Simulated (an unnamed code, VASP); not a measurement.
## One calculation of MoS2, two programs

The input INCAR:

```
PREC = Accurate
ENCUT = 400
EDIFF = 1E-6
ISMEAR = 0
SIGMA = 0.04
LREAL = False
LASPH = True
NELM = 120
ALGO = Normal
ISIF = 2
LWAVE = False
LCHARG = False
LDIPOL = True
IDIPOL = 3
DIPOL = 0.5 0.5 0.642
GGA = PS
NBANDS = 20
GGA_COMPAT = False
NELMDL = -8
```

Contents of KPOINTS:

```
Automatic mesh
0
Gamma
  12 12 1
```

POSCAR

```
MoS2
1.0
    3.1405517450      0.0000000000      0.0000000000
   -1.5702758725      2.7197975931      0.0000000000
    0.0000000000      0.0000000000     25.4255131606
S Mo
2 1
Direct
    0.3333333333      0.6666666667      0.5796194677
    0.3333333333      0.6666666667      0.7037479081
    1.0000000000      0.0000000000      0.6426648047
```

Input for the unnamed code:

```yaml
crystal:
  lattice:
    - [3.140551745, 0.0, 0.0]
    - [-1.5702758725, 2.7197975931, 0.0]
    - [0.0, 0.0, 25.4255131606]
  atoms:
    - { symbol: S, position: [0.3333333333, 0.6666666667, 0.5796194677] }
    - { symbol: Mo, position: [1.0, 0.0, 0.6426648047] }
    - { symbol: S, position: [0.3333333333, 0.6666666667, 0.7037479081] }
basis:
  ecutwfc: 420
kpoints:
  mp_grid: { grid: [12, 12, 1] }
hamiltonian:
  xc: pbesol
scf:
  occupations: { method: gaussian, width: 0.04 }
  n_extra_bands: 7
  max_iter: 160
output:
  forces: true
  eigenvalues: true
efield:
  axis: 3
  dipole_correction: true
```

Alike in both runs: task single point; functional PBEsol; k mesh 12 × 12 × 1; occupations gaussian, width 0.04 eV; no spin polarisation.

|  | VASP | unnamed code |
| --- | --- | --- |
| version | VASP 6.6.1 | unnamed code |
| potentials or method | VASP PAW PBE potentials, release 64 (S, Mo_sv), cutoff 400 eV | scalar-relativistic, plane waves, PAW |
| valence electrons in the cell | 26 | 26 |

```tsv
	VASP	unnamed code	unnamed code less VASP
gap on the k mesh at the Fermi level (eV)	1.84	1.84	-0.005
least direct gap on the mesh (eV)	1.84	1.84	-0.005
rms of the force components (eV/Å)	0.349	0.350	+0.0011
```

VASP's potentials were made for PBE, not for PBEsol.

Cost of the runs:

|  | unnamed code | VASP |
| --- | --- | --- |
| wall time | 3.6 s | not given |
| run on | 2 threads | 1 core |
| processor | Intel Xeon Platinum 8488C (Sapphire Rapids) | Intel Xeon Platinum 8375C (Ice Lake) |
| launch command | `dft run input.yaml --threads 2 --pin off --max-ram 5120MiB --backend cpu --events-out ev --progress --plain --runs-dir out` | `mpirun -np 1 vasp_std > vasp.out` |

Each run was timed once on a shared host, so it is rough. A time includes anything else that the run computed. The unnamed code was a development build. These times show the scale of the cost.
